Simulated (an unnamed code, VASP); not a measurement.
GeSb2Te4 in VASP and in the unnamed code

File INCAR:

```
SYSTEM = GeSb2Te4
  PREC = Accurate
  ENCUT = 600
  EDIFF = 1E-6
  ISMEAR = 0
  SIGMA = 0.1
  LREAL = .False.
  LASPH = .True.
  NELM = 100
  ALGO = Normal
  ISIF = 3
  LWAVE = .False.
  LCHARG = .False.
  GGA = PE
  IBRION = 2
  NSW = 100
  EDIFFG = -0.01
```

Contents of KPOINTS:

```
regular mesh
0
Gamma
  6 6 6
  0 0 0
```

Contents of POSCAR:

```
GeSb2Te4
1.0
    0.0000000000      6.3384969409      6.3384969409
    6.3384969409      0.0000000000      6.3384969409
    6.3384969409      6.3384969409      0.0000000000
Ge Sb Te
1 2 4
Direct
    0.7500000000      0.7500000000      0.7500000000
    0.5000000000      0.5000000000      0.5000000000
    0.0000000000      0.0000000000      0.0000000000
    0.6292317159      0.1123048523      0.6292317159
    0.6292317159      0.6292317159      0.6292317159
    0.1123048523      0.6292317159      0.6292317159
    0.6292317159      0.6292317159      0.1123048523
```

Input for the unnamed code:

```yaml
crystal:
  lattice:
    - [0.0, 6.3384969409, 6.3384969409]
    - [6.3384969409, 0.0, 6.3384969409]
    - [6.3384969409, 6.3384969409, 0.0]
  atoms:
    - { symbol: Ge, position: [0.75, 0.75, 0.75] }
    - { symbol: Sb, position: [0.5, 0.5, 0.5] }
    - { symbol: Sb, position: [0.0, 0.0, 0.0] }
    - { symbol: Te, position: [0.6292317159, 0.1123048523, 0.6292317159] }
    - { symbol: Te, position: [0.6292317159, 0.6292317159, 0.6292317159] }
    - { symbol: Te, position: [0.1123048523, 0.6292317159, 0.6292317159] }
    - { symbol: Te, position: [0.6292317159, 0.6292317159, 0.1123048523] }
basis:
  ecutwfc: 420
kpoints:
  mp_grid: { grid: [6, 6, 6] }
hamiltonian:
  xc: pbe
scf:
  occupations: { method: gaussian, width: 0.1 }
output:
  forces: true
  stress: true
  eigenvalues: true
  write_density: true
  write_potential: true
  elf: true
  volumetric_format: npy
relax:
  adjacent_minimum: "off"
  f_tol: 0.01
  max_steps: 80
  cell: { stress_tol: 0.05 }
```

Alike in both runs: task relaxation of cell and atoms; functional PBE; k mesh 6 × 6 × 6; occupations gaussian, width 0.1 eV; no spin polarisation.

```csv
,VASP,unnamed code
version,VASP 6.6.1,unnamed code
potentials or method,"VASP PAW PBE potentials, release 64 (Ge_d, Sb, Te)","scalar-relativistic, plane waves, PAW"
plane-wave cutoff (eV),600,420
valence electrons in the cell,48,108
```

VASP gave:

- gap on the k mesh at the Fermi level, each at its own relaxed structure (eV): none
- relaxed volume (Å³/atom): 71.44
- relaxed length of the cell vector where the two differ most in proportion (Å): 8.910

Question: Estimate the unnamed code's values.

Answer: gap on the k mesh at the Fermi level, each at its own relaxed structure (eV): none; relaxed volume (Å³/atom): 71.51; relaxed length of the cell vector where the two differ most in proportion (Å): 8.912.

A gap of «none» marks a metal or a gap that the smearing closes. VASP's potentials hold 48 valence electrons a cell and the unnamed code's 108, so a difference there can come from the potentials and not from the codes. The unnamed code's warnings: xc potential rough in thin density.

Neither program's run includes spin-orbit coupling.

How long it took:

- unnamed code: 220 s of wall time on 1 thread of an AMD EPYC 7R13 (Zen 3), started by `dft run input.yaml --threads 1 --pin off --max-ram 2560MiB --backend cpu --events-out ev --progress --plain --runs-dir out`.

Each run was timed once on a shared host, so it is rough. The unnamed code's time covers its whole relaxation, of 5 steps. The unnamed code was a development build.
